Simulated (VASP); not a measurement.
Set up this calculation in VASP 6.6.1, as the native input.

```yaml
Task: single point
Functional: PBE
Potentials_or_basis: VASP PAW PBE potentials, release 64 (Al, N)
Cutoff: 520 eV
k_mesh: 9 × 6 × 1
Occupations: gaussian, width 0.05 eV
Spin: collinear spin
Starting_moments: "[0.0, 0.0, 0.0, 0.0, 0.0, 0.0, 0.0, 0.0, 3.0] μB"
Dipole_correction: yes
Further_INCAR_settings: ALGO = Normal; EDIFF = 1e-06; NBANDS = 32; NELMDL = -8
```

The structure of Al4N5 lies in POSCAR:

```
Al4N5
1.0
    3.1297683445      0.0000000000      0.0000000000
    0.0000000000      5.0173032419      0.0000000000
    0.0000000000      0.0000000000     19.0620320396
Al N
4 5
Direct
    0.0000000000      0.9982714950      0.2098412169
    0.5000000000      0.4982714950      0.2572383830
    0.5000000000      0.9915197257      0.3577010219
    0.0000000000      0.4624332462      0.3868097530
    0.0000000000      0.6167285050      0.2098412169
    0.5000000000      0.1167285050      0.2572383830
    0.5000000000      0.6143669392      0.3564124135
    0.0000000000      0.1112303975      0.3967065014
    0.1666666667      0.2778970642      0.4633533087
```

One way to write it, as run:

INCAR

```
SYSTEM = Al4N5
  PREC = Accurate
  ENCUT = 520
  EDIFF = 1E-6
  ISMEAR = 0
  SIGMA = 0.05
  LREAL = .FALSE.
  LASPH = .TRUE.
  NELM = 200
  ALGO = Normal
  ISIF = 2
  LWAVE = .FALSE.
  LCHARG = .FALSE.
  ISPIN = 2
  MAGMOM = 0 0 0 0 0 0 0 0 3
  LORBIT = 11
  LDIPOL = .TRUE.
  IDIPOL = 3
  DIPOL = 0.5 0.5 0.322
  GGA = PE
  NBANDS = 32
  GGA_COMPAT = .FALSE.
  NELMDL = -8
```

KPOINTS

```
regular mesh
0
G
  9 6 1
  0 0 0
```

Potentials or basis: VASP PAW PBE potentials, release 64 (Al, N).

Command:

```bash
$ cat potpaw_PBE.64/Al/POTCAR potpaw_PBE.64/N/POTCAR > POTCAR
$ mpirun -np 1 vasp_std > vasp.out
```

It gave:

```yaml
Largest_force: 3.344 eV/Å
Band_gap_on_the_k_mesh: 0.29 eV
Net_moment: 1.00 μB per cell
Site_moments: Al +0.00, +0.02, -0.01 (each value once); N +0.00, +0.02, +0.04, +0.59 (each value once) μB
Valence_electrons_inside_the_program's_atomic_spheres: Al 0.75, 0.79, 0.80, 0.90; N 3.72, 3.80, 3.87, 3.84, 3.51
```

Run time: 20 min on 1 thread of AMD EPYC 7R43 64-Core Processor (Zen 3) (shared host), peak memory 0.66 GiB.
